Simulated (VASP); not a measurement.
Input of a VASP 6.6.1 run:

File INCAR:

```
ALGO     = Normal         # electronic algorithm
EDIFF    = 1E-6           # SCF threshold, eV
EDIFFG   = -0.04          # ionic threshold
ENCUT    = 600            # plane-wave cutoff, eV
GGA      = PE             # functional
IBRION   = 2              # ionic algorithm
ISIF     = 3              # what is computed and relaxed
ISMEAR   = 0              # smearing method
LASPH    = True           # aspherical terms in the spheres
LCHARG   = False          # write CHGCAR
LREAL    = False          # projectors in reciprocal space
LWAVE    = False          # write WAVECAR
NELM     = 80             # most SCF steps
NSW      = 90             # ionic steps
PREC     = Accurate       # precision mode
SIGMA    = 0.1            # smearing width, eV
```

The input KPOINTS:

```
k-points
0
Gamma
  6 4 4
```

File POSCAR:

```
Zr2AlSe4
1.0
    3.4891389500      0.0000000000      0.0000000000
    0.0000000000      6.4080013300      0.0000000000
    0.0000000000      0.0000000000      6.0433659300
Zr Al Se
2 1 4
Direct
    0.0000000000      0.0000000000      0.0000000000
    0.5000000000      0.0000000000      0.5000000000
    0.5000000000      0.5000000000      0.1666666700
    0.5000000000      0.7336695000      0.8333333300
    0.0000000000      0.7336695000      0.3333333300
    0.5000000000      0.2663305000      0.8333333300
    0.0000000000      0.2663305000      0.3333333300
```

Potentials or basis: VASP PAW PBE potentials, release 64 (Zr_sv, Al, Se).

Launch:

```console
$ cat potpaw_PBE.64/Zr_sv/POTCAR potpaw_PBE.64/Al/POTCAR potpaw_PBE.64/Se/POTCAR > POTCAR
$ mpirun -np 1 vasp_std > vasp.out
```

Task: Estimate the relaxed volume.

Result: 23.46 Å³/atom.

Task: Estimate the relaxed cell.

Result: a = 3.651 Å, b = 7.087 Å, c = 6.348 Å, α = 90.00°, β = 90.00°, γ = 90.00°.

Task: Estimate the space group after relaxing (to 0.1 Å).

Result: Pmm2 (No. 25).

Task: Estimate the band gap on the k mesh.

Result: Zero (an odd number of electrons rules out a gap without spin polarisation).

Final structure:
```yaml
crystal:
  lattice:
    - [3.65087, 0.00000, 0.00000]
    - [0.00000, 7.08700, 0.00000]
    - [0.00000, 0.00000, 6.34765]
  atoms:
    - { symbol: Zr, position: [0.00000, 0.00000, 0.99315] }
    - { symbol: Zr, position: [0.50000, 0.00000, 0.51166] }
    - { symbol: Al, position: [0.50000, 0.50000, 0.15862] }
    - { symbol: Se, position: [0.50000, 0.75453, 0.84137] }
    - { symbol: Se, position: [0.00000, 0.75388, 0.32692] }
    - { symbol: Se, position: [0.50000, 0.24547, 0.84137] }
    - { symbol: Se, position: [0.00000, 0.24612, 0.32692] }
```

Caveat: the volume moved by over 15 % at a fixed basis, so the end points are rough; an odd number of electrons without spin polarisation forces a metal; a magnetic or distorted state may lie lower.

Timing: the PBE cell relaxation behind this (7 atoms in its input) needed 19 min (wall time) on one MPI rank of Intel Xeon Platinum 8488C (Sapphire Rapids). The host was shared with other jobs, which can slow a run.
